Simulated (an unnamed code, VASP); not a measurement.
## Two plane-wave programs on Cu2O

POSCAR

```
Cu2O
1.0
    0.0000000000      2.5615606292      2.5462829316
    2.5615606292      0.0000000000      2.5462829316
    2.5615606292      2.5615606292      0.0000000000
O Cu
1 2
Direct
    0.0000000000      0.0000000000      0.0000000000
    0.2500000000      0.2500000000      0.2500000000
    0.7500000000      0.7500000000      0.7500000000
```

Contents of INCAR.step1:

```
SYSTEM = Cu2O
  ALGO = Normal
  EDIFF = 1E-5
  ENCUT = 660
  GGA = PE
  GGA_COMPAT = .FALSE.
  ISMEAR = -1
  LASPH = .TRUE.
  LCHARG = .FALSE.
  LREAL = .FALSE.
  LWAVE = .TRUE.
  NBANDS = 21
  NELM = 120
  PREC = Accurate
  SIGMA = 0.02
```

File INCAR.step2:

```
SYSTEM = Cu2O
  ALGO = Normal
  EDIFF = 1E-6
  ENCUT = 660
  GGA_COMPAT = .FALSE.
  ISIF = 2
  ISMEAR = -1
  ISTART = 1
  LASPH = .TRUE.
  LCHARG = .FALSE.
  LMIXTAU = .TRUE.
  LREAL = .FALSE.
  LWAVE = .FALSE.
  METAGGA = R2SCAN
  NBANDS = 21
  NELM = 120
  PREC = Accurate
  SIGMA = 0.02
```

File KPOINTS:

```
k-points
0
G
  8 8 8
  0 0 0
```

Input for the unnamed code:

```yaml
crystal:
  lattice:
    - [0.0, 2.5615606292, 2.5462829316]
    - [2.5615606292, 0.0, 2.5462829316]
    - [2.5615606292, 2.5615606292, 0.0]
  atoms:
    - { symbol: O, position: [0.0, 0.0, 0.0] }
    - { symbol: Cu, position: [0.25, 0.25, 0.25] }
    - { symbol: Cu, position: [0.75, 0.75, 0.75] }
kpoints:
  mp_grid: { grid: [8, 8, 8] }
  band_path:
    path:
      - [0.0, 0.0, 0.0]
      - [0.5, 0.0, 0.5]
      - [0.625, 0.25, 0.625]
      - [0.375, 0.375, 0.75]
      - [0.5, 0.5, 0.5]
      - [0.5, 0.25, 0.75]
    npoints: 1
hamiltonian:
  xc: r2scan
scf:
  occupations: { method: fermi_dirac, width: 0.02 }
  n_extra_bands: 4
output:
  forces: true
  stress: true
  eigenvalues: true
```

Change from the starting cell: biaxial_xy strain +0.6%.

Alike in both runs: task single point; functional r2SCAN; k mesh 8 × 8 × 8; occupations fermi-dirac, width 0.02 eV; no spin polarisation.

```csv
,VASP,unnamed code
version,VASP 6.6.1,unnamed code
potentials or method,"VASP PAW PBE potentials, release 64 (O, Cu)","plane waves, PAW"
plane-wave cutoff (eV),660,500
valence electrons in the cell,28,44
```

```tsv
	VASP	unnamed code	unnamed code less VASP
pressure (GPa)	-1.2	-1.6	-0.38
traceless stress, the component that is largest in VASP (GPa)	0.17	0.16	-0.009
```

VASP's potentials were made for PBE, not for r2SCAN. With one functional, cell and mesh, what is left measures potentials, basis and numerics. VASP's potentials hold 28 valence electrons a cell and the unnamed code's 44, so a difference there can come from the potentials and not from the codes.

Run times:

- unnamed code: 5.1 s of wall time on 4 threads (processor not recorded), started by `dft run input.yaml --threads 4 --pin off --max-ram 3686MiB --backend cpu --events-out ev --progress --plain --runs-dir out`.

Each run was timed once on a host shared with other jobs, which can slow it. A run may also have computed things that aren't shown. The unnamed code was a development build. These times show the scale of the cost.
